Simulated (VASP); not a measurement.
In:

```
In
1.0
    -1.62974    1.62974    2.49290
     1.62974   -1.62974    2.49290
     1.62974    1.62974   -2.49290
In
1
Direct
  0.00000 0.00000 0.00000
```

* Program: VASP 6.6.1
* Task: relaxation of cell and atoms
* Functional: PBE
* Potentials or basis: VASP PAW PBE potentials, release 64 (In_d)
* Cutoff: 600 eV
* k mesh: 18 × 18 × 18
* Occupations: gaussian, width 0.1 eV
* Spin: no spin polarisation

At the start: pressure 1.4 GPa; volume 26.48 Å³/atom.

Task: How do energy, volume and symmetry change on relaxing?

Result: Over 30 steps the energy falls by 6.7 meV/atom and the volume is 27.49 Å³/atom (+3.8 %); space group I4/mmm (No. 139, to 0.1 Å) before, Fm-3m (No. 225, to 0.1 Å).

The path:
| step | energy change (eV) | largest force (eV/Å) | pressure (GPa) | volume (Å³) |
| --- | --- | --- | --- | --- |
| 1 | 0.0000 | 0.0000 | 1.41 | 26.48 |
| 2 | -0.0044 | 0.0000 | 0.11 | 27.39 |
| 3 | -0.0044 | 0.0000 | 0.04 | 27.46 |
| 4 | -0.0044 | 0.0000 | -0.12 | 27.60 |
| 5 | -0.0044 | 0.0000 | 0.02 | 27.49 |
| 6 | -0.0044 | 0.0000 | -0.01 | 27.51 |
| 7 | -0.0044 | 0.0000 | 0.00 | 27.51 |
| 8 | -0.0045 | 0.0000 | 0.00 | 27.52 |
| 9 | -0.0045 | 0.0000 | -0.01 | 27.53 |
| 10 | -0.0047 | 0.0000 | -0.03 | 27.55 |
| 11 | -0.0051 | 0.0000 | -0.09 | 27.59 |
| 12 | -0.0065 | 0.0000 | -0.18 | 27.64 |
| 13 | -0.0065 | 0.0000 | -0.24 | 27.66 |
| 14 | -0.0066 | 0.0000 | -0.18 | 27.65 |
| 15 | -0.0066 | 0.0000 | -0.20 | 27.64 |
| 16 | -0.0066 | 0.0000 | -0.19 | 27.62 |
| 17 | -0.0066 | 0.0000 | -0.11 | 27.57 |
| 18 | -0.0066 | 0.0000 | -0.18 | 27.60 |
| 19 | -0.0066 | 0.0000 | -0.12 | 27.58 |
| 20 | -0.0066 | 0.0000 | -0.05 | 27.54 |
| 21 | -0.0067 | 0.0000 | 0.05 | 27.44 |
| 22 | -0.0067 | 0.0000 | -0.02 | 27.48 |
| 23 | -0.0067 | 0.0000 | 0.03 | 27.47 |
| 24 | -0.0067 | 0.0000 | 0.01 | 27.47 |
| 25 | -0.0067 | 0.0000 | 0.01 | 27.48 |
| 26 | -0.0067 | 0.0000 | 0.01 | 27.48 |
| 27 | -0.0067 | 0.0000 | 0.00 | 27.48 |
| 28 | -0.0067 | 0.0000 | 0.01 | 27.48 |
| 29 | -0.0067 | 0.0000 | 0.03 | 27.48 |
| 30 | -0.0067 | 0.0000 | -0.01 | 27.49 |

Final structure:
```
In
1.0
    -1.69293    1.69293    2.39806
     1.69293   -1.69293    2.39806
     1.69293    1.69293   -2.39806
In
1
Direct
  0.00000 0.00000 0.00000
```

Run time: the PBE cell relaxation behind this took 21 min on one MPI rank of Intel Xeon 8481C. Command: `mpirun -np 1 vasp_std > vasp.out`. The host was shared with other jobs.
